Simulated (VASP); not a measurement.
Wanted: the native input for a VASP 6.6.1 run.

* Task: single point
* Functional: HSE06
* Potentials or basis: VASP PAW PBE potentials, release 64 (Cd, S)
* Cutoff: 400 eV
* k mesh: 4 × 4 × 4
* Occupations: gaussian, width 0.01 eV
* Spin: no spin polarisation
* Dipole correction: no
* Grid for exact exchange (PRECFOCK): Normal
* Further INCAR settings: ALGO = Normal; EDIFF = 1e-06; NBANDS = 16
* Share of exact exchange: 0.25
* Screening parameter: 0.2079 1/Å

Crystal: CdS.

```
Cd S
1.0
     0.00000    2.91650    2.91650
     2.91650    0.00000    2.91650
     2.91650    2.91650    0.00000
Cd S
1 1
Direct
  0.00000 0.00000 0.00000
  0.25000 0.25000 0.25000
```

The input as run:

POSCAR

```
CdS
1.0
    0.0000000000      2.9165000000      2.9165000000
    2.9165000000      0.0000000000      2.9165000000
    2.9165000000      2.9165000000      0.0000000000
Cd S
1 1
Direct
    0.0000000000      0.0000000000      0.0000000000
    0.2500000000      0.2500000000      0.2500000000
```

INCAR.step1

```
SYSTEM = CdS
PREC = Accurate ; ENCUT = 400
EDIFF = 1E-5 ; ISMEAR = 0
SIGMA = 0.01 ; LREAL = .FALSE.
LASPH = .TRUE. ; NELM = 120
ALGO = Normal ; ISIF = 2
LWAVE = .TRUE. ; LCHARG = .FALSE.
NBANDS = 16 ; GGA = PE
GGA_COMPAT = .FALSE.
```

INCAR.step2

```
SYSTEM = CdS
PREC = Accurate ; ENCUT = 400
EDIFF = 1E-6 ; ISMEAR = 0
SIGMA = 0.01 ; LREAL = .FALSE.
LASPH = .TRUE. ; NELM = 120
ALGO = Normal ; ISIF = 2
LWAVE = .FALSE. ; LCHARG = .FALSE.
GGA = PE ; LHFCALC = .TRUE.
HFSCREEN = 0.2079 ; PRECFOCK = Normal
NBANDS = 16 ; ISTART = 1
GGA_COMPAT = .FALSE.
```

KPOINTS

```
Automatic mesh
0
G
  4 4 4
  0 0 0
```

Potentials or basis: VASP PAW PBE potentials, release 64 (Cd, S).

Launch:

```bash
$ cat potpaw_PBE.64/Cd/POTCAR potpaw_PBE.64/S/POTCAR > POTCAR
$ cp INCAR.step1 INCAR
$ mpirun -np 1 vasp_std > vasp.out
$ cp INCAR.step2 INCAR
$ mpirun -np 1 vasp_std > vasp.out
```

It gave:

```yaml
Pressure: 1.7 GPa
Band_gap_on_the_k_mesh: 2.18 eV
```

Caveat: the k points lie up to 0.47 Å⁻¹ apart; the PAW data sets were made with another functional, which shifts forces and pressure a little.

Wall time 8 min on 1 thread of Intel Xeon 8481C, with other jobs on the host, peak memory 0.26 GiB.
